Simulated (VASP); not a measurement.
Input of a VASP 6.6.1 run:

The input INCAR:

```
  ALGO = Normal
  EDIFF = 1E-6
  ENCUT = 520
  GGA = PE
  ISIF = 2
  ISMEAR = 0
  LASPH = True
  LCHARG = True
  LDAU = True
  LDAUJ = 0 0
  LDAUL = 2 -1
  LDAUPRINT = 1
  LDAUTYPE = 2
  LDAUU = 4 0
  LELF = True
  LMAXMIX = 4
  LREAL = False
  LVHAR = True
  LWAVE = False
  NBANDS = 33
  NELM = 150
  PREC = Accurate
  SIGMA = 0.02
```

The input KPOINTS:

```
k-points
0
Gamma
  6 6 6
```

Contents of POSCAR:

```
TiO2
1.0
    2.6832883855     -2.6833257889     -0.0200784989
    2.6832883855      2.6833257889     -0.0200784989
   -2.6474341409      0.0000000000      4.8191676196
Ti O
2 4
Direct
    0.1250007518      0.8749992482      0.2500000000
    0.8749992482      0.1250007518      0.7500000000
    0.3324221155      0.0824441682      0.6648472670
    0.6675778845      0.9175558318      0.3351527330
    0.9175558318      0.6675778845      0.8351527330
    0.0824441682      0.3324221155      0.1648472670
```

Potentials or basis: VASP PAW PBE potentials, release 64 (Ti_sv, O).

Command:

```bash
$ cat potpaw_PBE.64/Ti_sv/POTCAR potpaw_PBE.64/O/POTCAR > POTCAR
$ mpirun -np 1 vasp_std > vasp.out
```

Task: Estimate the largest force.

Result: 0.163 eV/Å.

Task: Predict the band gap on the k mesh.

Result: 2.71 eV (least direct gap 3.03 eV).

Task: Estimate the pressure.

Result: 10.1 GPa.

Forces in eV/Å, atoms in the order of the input:
```
Ti   0.000  0.000  0.000
Ti   0.000  0.000  0.000
O    0.001  0.000  0.163
O   -0.001  0.000 -0.163
O   -0.001  0.000 -0.163
O    0.001  0.000  0.163
```

Caveat: the cell stands under pressure. A k mesh can miss the band edges.

Run time: the PBE+U single point behind this (6 atoms in its input) took 1.8 min (wall time) on one MPI rank of Intel Xeon Platinum 8559C (Emerald Rapids). The host was shared with other jobs, which can slow a run.
